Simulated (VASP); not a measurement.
# GaN (F-43m) in VASP: single point with PBE

Aim: the single point of GaN with PBE.

Everything below comes from runs of VASP 6.6.1. Logs are shortened: lines on timing, memory, paths and dates and some standing lists are left out, and cuts for length are marked.

## Step 1: The cell of the first run

It takes space group F-43m (No. 216, cubic). Conventional cell: a = 4.549 Å, b = 4.549 Å, c = 4.549 Å, α = 90.00°, β = 90.00°, γ = 90.00°. Ga (site symmetry -43m) has 4 N at 1.97 Å within 2.6 Å. Within 2.6 Å of N (site symmetry -43m) lie 4 Ga at 1.97 Å.

## Step 2: Single point, PBE

File INCAR:

```
PREC     = Accurate       # precision mode
ENCUT    = 600            # plane-wave cutoff, eV
EDIFF    = 1E-6           # SCF threshold, eV
ISMEAR   = 0              # smearing method
SIGMA    = 0.02           # smearing width, eV
LREAL    = F              # projectors in reciprocal space
LASPH    = T              # aspherical terms in the spheres
NELM     = 120            # most SCF steps
ALGO     = Normal         # electronic algorithm
ISIF     = 2              # what is computed and relaxed
LWAVE    = F              # write WAVECAR
LCHARG   = F              # write CHGCAR
GGA      = PE             # functional
NBANDS   = 16             # bands
GGA_COMPAT= F
```

File KPOINTS:

```
regular mesh
0
Gamma
  10 10 10
```

File POSCAR:

```
GaN
1.0
    0.0000000000      2.2744128151      2.2744128151
    2.2744128151      0.0000000000      2.2744128151
    2.2744128151      2.2744128151      0.0000000000
Ga N
1 1
Direct
    0.0000000000      0.0000000000      0.0000000000
    0.2500000000      0.2500000000      0.2500000000
```

Potentials or basis: VASP PAW PBE potentials, release 64 (Ga_d, N).

Launch:

```bash
$ cat potpaw_PBE.64/Ga_d/POTCAR potpaw_PBE.64/N/POTCAR > POTCAR
$ mpirun -np 1 vasp_std > vasp.out
```

OUTCAR:

```text
PREC = Accurate
   ENCUT = 600
   EDIFF = 1E-6
   ISMEAR = 0
   LREAL = F
   LASPH = T
   NELM = 120
   ISIF = 2
   GGA = PE

 ion  position               nearest neighbor table
   1  0.000  0.000  0.000-   2 1.97   2 1.97   2 1.97   2 1.97
   2  0.250  0.250  0.250-   1 1.97   1 1.97   1 1.97   1 1.97

  LATTYP: Found a face centered cubic cell.
 ALAT       =     4.5488256302

  Lattice vectors:

 A1 = (   0.0000000000,   2.2744128151,   2.2744128151)
 A2 = (   2.2744128151,   0.0000000000,   2.2744128151)
 A3 = (   2.2744128151,   2.2744128151,   0.0000000000)

Analysis of symmetry for initial positions (statically):
=====================================================================
 Subroutine PRICEL returns:
 Original cell was already a primitive cell.

 Routine SETGRP: Setting up the symmetry group for a
 face centered cubic supercell.

 Subroutine GETGRP returns: Found 24 space group operations
 (whereof 24 operations were pure point group operations)
 out of a pool of 48 trial point group operations.

The static configuration has the point symmetry T_d .

Analysis of symmetry for dynamics (positions and initial velocities):
=====================================================================
 Subroutine PRICEL returns:
 Original cell was already a primitive cell.

 Routine SETGRP: Setting up the symmetry group for a
 face centered cubic supercell.

 Subroutine GETGRP returns: Found 24 space group operations
 (whereof 24 operations were pure point group operations)
 out of a pool of 48 trial point group operations.

The dynamic configuration has the point symmetry T_d .

 Subroutine INISYM returns: Found 24 space group operations
 (whereof 24 operations are pure point group operations),
 and found     1 'primitive' translations

----------------------------------------------------------------------------------------

                                     Primitive cell

  volume of cell :      23.5309

  direct lattice vectors                    reciprocal lattice vectors
     0.000000000  2.274412815  2.274412815    -0.219836960  0.219836960  0.219836960
     2.274412815  0.000000000  2.274412815     0.219836960 -0.219836960  0.219836960
     2.274412815  2.274412815  0.000000000     0.219836960  0.219836960 -0.219836960

  length of vectors
     3.216505450  3.216505450  3.216505450     0.380768785  0.380768785  0.380768785

  position of ions in fractional coordinates (direct lattice)
     0.000000000  0.000000000  0.000000000
     0.250000000  0.250000000  0.250000000

  ion indices of the primitive-cell ions
   primitive index   ion index
                 1           1
                 2           2

----------------------------------------------------------------------------------------

 KPOINTS: regular mesh

Automatic generation of k-mesh.
 Grid dimensions read from file:
 generate k-points for:   10   10   10

 Generating k-lattice:

  Cartesian coordinates                     Fractional coordinates (reciprocal lattice)
    -0.021983696  0.021983696  0.021983696     0.100000000  0.000000000  0.000000000
     0.021983696 -0.021983696  0.021983696     0.000000000  0.100000000  0.000000000
     0.021983696  0.021983696 -0.021983696     0.000000000  0.000000000  0.100000000

  Length of vectors
     0.038076878  0.038076878  0.038076878

  Shift w.r.t. Gamma in fractional coordinates (k-lattice)
     0.000000000  0.000000000  0.000000000

 Subroutine IBZKPT returns following result:
 ===========================================

 Found     47 irreducible k-points:

 Following reciprocal coordinates:
            Coordinates               Weight
  0.000000  0.000000  0.000000      1.000000
  0.100000  0.000000  0.000000      8.000000
  0.200000  0.000000  0.000000      8.000000
  0.300000  0.000000  0.000000      8.000000
  0.400000  0.000000  0.000000      8.000000
  0.500000  0.000000  0.000000      4.000000
[... 16 lines left out ...]
  0.300000  0.300000  0.000000      6.000000
  0.400000  0.300000  0.000000     24.000000
 [... further k-points ...]
   k-points           NKPTS =     47   k-points in BZ     NKDIM =     47   number of bands    NBANDS=     16
   number of dos      NEDOS =    301   number of ions     NIONS =      2
   total plane-waves  NPLWV =  21952
   dimension x,y,z NGX =    28 NGY =   28 NGZ =   28
   dimension x,y,z NGXF=    56 NGYF=   56 NGZF=   56
   ions per type =               1   1
   NGX,Y,Z   is equivalent  to a cutoff of  14.47, 14.47, 14.47 a.u.
   NGXF,Y,Z  is equivalent  to a cutoff of  28.94, 28.94, 28.94 a.u.
 SYSTEM =  unknown system
   PREC   = accura    normal or accurate (medium, high low for compatibility)
   ISTART =      0    job   : 0-new  1-cont  2-samecut
   ICHARG =      2    charge: 1-file 2-atom 10-const
   ISPIN  =      1    spin polarized calculation?
   LNONCOLLINEAR =      F non collinear calculations
   LSORBIT =      F    spin-orbit coupling
   LASPH  =      T    aspherical Exc in radial PAW
   ENCUT  =  600.0 eV  44.10 Ry    6.64 a.u.   6.42  6.42  6.42*2*pi/ulx,y,z
   NELM   =    120;   NELMIN=  2; NELMDL= -5     # of ELM steps
   EDIFF  = 0.1E-05   stopping-criterion for ELM
   LREAL  =      F    real-space projection
   EDIFFG = 0.1E-04   stopping-criterion for IOM
   NSW    =      0    number of steps for IOM
   IBRION =     -1    ionic relax: 0-MD 1-quasi-New 2-CG
   NFREE  =      0    steps in history (QN), initial steepest desc. (CG)
   ISIF   =      2    stress and relaxation
   ISYM   =      2    0-nonsym 1-usesym 2-fastsym
   POTIM  = 0.5000    time-step for ionic-motion
   TEBEG  =    0.0;   TEEND  =   0.0 temperature during run
   PSTRESS=    0.0 pullay stress
   NELECT =      18.0000    total number of electrons
   NUPDOWN=      -1.0000    fix difference up-down
   EMIN   =  10.00;   EMAX   =-10.00  energy-range for DOS
   EFERMI =   0.00;   METHOD = LEGACY
   ISMEAR =     0;   SIGMA  =   0.02  broadening in eV -4-tet -1-fermi 0-gaus
   EFERMI_NEDOS =   21; number of points for ismear=-14 and -15
   IALGO  =     38    algorithm
   IMIX   =      4    mixing-type and parameters
     AMIX     =   0.40;   BMIX     =  1.00
     AMIX_MAG =   1.60;   BMIX_MAG =  1.00
  volume/ion in A,a.u.               =      11.77        79.40
  Fermi-wavevector in a.u.,A,eV,Ry     =   1.497223  2.829340 30.499847  2.241676
  Thomas-Fermi vector in A             =   2.609138
   LORBIT       =      0    0 simple, 1 ext, 2 COOP (PROOUT), +10 PAW based schemes
   GGA     = PE    functional components
   LHFCALC =     F    Hartree Fock is set to
   AEXX    =    0.0000 exact exchange contribution
   IVDW    =     0    specifies the selected vdW correction
   LEPSILON=     F    determine dielectric tensor
   LRPA    =     F    only Hartree local field effects (RPA)
 non-spin polarized calculation
 Gauss-broadening in eV      SIGMA  =   0.02
  energy-cutoff  :      600.00
  volume of cell :       23.53
 maximum number of plane-waves:       801
 NGX is ok and might be reduce to    28

 number of electron      18.0000002 magnetization

 Free energy of the ion-electron system (eV)
  ---------------------------------------------------
  ext. energy  EPLUGINS =         0.00000000
  ---------------------------------------------------
  free energy    TOTEN  =       -12.15503903 eV

  energy without entropy =      -12.15503903  energy(sigma->0) =      -12.15503903

 E-fermi :   5.0744     XC(G=0): -11.5196

 val. band max:        4.9844563838   @ k =   0.0000   0.0000   0.0000
 cond. band min:       6.5300280951   @ k =   0.0000   0.0000   0.0000
 fundamental gap:      1.5455717113
 Fermi energy:         5.0744245972

 k-point     1 :       0.0000    0.0000    0.0000
  band No.  band energies     occupation
      1     -10.7171      2.00000
      2      -8.4384      2.00000
      3      -8.4384      2.00000
      4      -8.4384      2.00000
      5      -8.1458      2.00000
      6      -8.1458      2.00000
[... 8 lines left out ...]
     15      23.6300      0.00000
     16      23.6300      0.00000

 k-point     2 :       0.1000    0.0000    0.0000
  band No.  band energies     occupation
      1     -10.6137      2.00000
      2      -8.4259      2.00000
      3      -8.4259      2.00000
      4      -8.3974      2.00000
      5      -8.1469      2.00000
      6      -8.1469      2.00000
[... 8 lines left out ...]
     15      22.3491      0.00000
     16      22.3491      0.00000

 k-point     3 :       0.2000    0.0000    0.0000
  band No.  band energies     occupation
      1     -10.3572      2.00000
      2      -8.3968      2.00000
      3      -8.3968      2.00000
      4      -8.2282      2.00000
      5      -8.1457      2.00000
      6      -8.1457      2.00000
[... 8 lines left out ...]
     15      21.5906      0.00000
     16      21.5906      0.00000

 k-point     4 :       0.3000    0.0000    0.0000
  band No.  band energies     occupation
      1     -10.0940      2.00000
      2      -8.3710      2.00000
      3      -8.3710      2.00000
      4      -8.1331      2.00000
      5      -8.1331      2.00000
      6      -7.8279      2.00000
[... 8 lines left out ...]
     15      22.0378      0.00000
     16      22.0378      0.00000
[... 324 lines left out ...]
 k-point    22 :      -0.2000    0.2000    0.0000
  band No.  band energies     occupation
      1     -10.0138      2.00000
      2      -8.3556      2.00000
      3      -8.3427      2.00000
      4      -8.1658      2.00000
      5      -8.1526      2.00000
      6      -7.6589      2.00000
[... 8 lines left out ...]
     15      22.0763      0.00000
     16      25.2016      0.00000

 k-point    23 :       0.3000    0.3000    0.0000
  band No.  band energies     occupation
      1      -9.9384      2.00000
      2      -8.2958      2.00000
      3      -8.2638      2.00000
      4      -8.2638      2.00000
      5      -8.0993      2.00000
      6      -7.6359      2.00000
[... 8 lines left out ...]
     15      26.7516      0.00000
     16      26.9816      0.00000

 k-point    24 :       0.4000    0.3000    0.0000
  band No.  band energies     occupation
      1      -9.8405      2.00000
      2      -8.3146      2.00000
      3      -8.2321      2.00000
      4      -8.2320      2.00000
      5      -8.0899      2.00000
      6      -7.1885      2.00000
[... 8 lines left out ...]
     15      26.8408      0.00000
     16      27.1113      0.00000

 [... further k-points ...]

------------------------ aborting loop because EDIFF is reached ----------------------------------------

  FORCE on cell =-STRESS in cart. coord.  units (eV):
  Direction    XX          YY          ZZ          XY          YZ          ZX
  --------------------------------------------------------------------------------------
  -------------------------------------------------------------------------------------
  Total       -0.0119084     -0.0119084     -0.0119084      0.0000000      0.0000000      0.0000000
  in kB       -0.8108241     -0.8108241     -0.8108241      0.0000000      0.0000000      0.0000000
  external PRESSURE =      -0.8108241 kB  Pullay stress =       0.0000000 kB

 VOLUME and BASIS-vectors are now :
 -----------------------------------------------------------------------------
  energy-cutoff  :      600.00
  volume of cell :       23.53
      direct lattice vectors                 reciprocal lattice vectors
     0.000000000  2.274412815  2.274412815    -0.219836960  0.219836960  0.219836960
     2.274412815  0.000000000  2.274412815     0.219836960 -0.219836960  0.219836960
     2.274412815  2.274412815  0.000000000     0.219836960  0.219836960 -0.219836960

 POSITION                                       TOTAL-FORCE (eV/Angst)
 -----------------------------------------------------------------------------------
      0.00000      0.00000      0.00000        -0.000000     -0.000000     -0.000000
      1.13721      1.13721      1.13721         0.000000      0.000000      0.000000
 -----------------------------------------------------------------------------------
    total drift:                                0.000000      0.000000      0.000000

  FREE ENERGIE OF THE ION-ELECTRON SYSTEM (eV)
  ---------------------------------------------------
  free  energy   TOTEN  =       -12.1550390311 eV

  energy  without entropy=      -12.1550390311  energy(sigma->0) =      -12.15503903
```

Run time: 24 s. Hardware: 1 thread of Intel Xeon (Emerald Rapids), shared host; peak memory 0.17 GiB.

What came out:

```yaml
Free_energy: -12.1550 eV
Pressure: -0.1 GPa
Band_gap_on_the_k_mesh: 1.55 eV
```

Levels at points of the mesh, in eV from the valence-band top:
```tsv
k point	band 6	band 7	band 8	band 9	band 10	band 11	band 12	band 13
(0.00, 0.00, 0.00)	-13.13	0.00	0.00	0.00	1.55	10.13	10.13	10.13
(0.50, 0.00, 0.00)	-11.88	-6.86	-0.93	-0.93	4.45	8.59	10.22	10.22
(0.50, 0.50, 0.00)	-11.45	-6.01	-2.61	-2.61	3.34	6.50	11.52	13.67
```
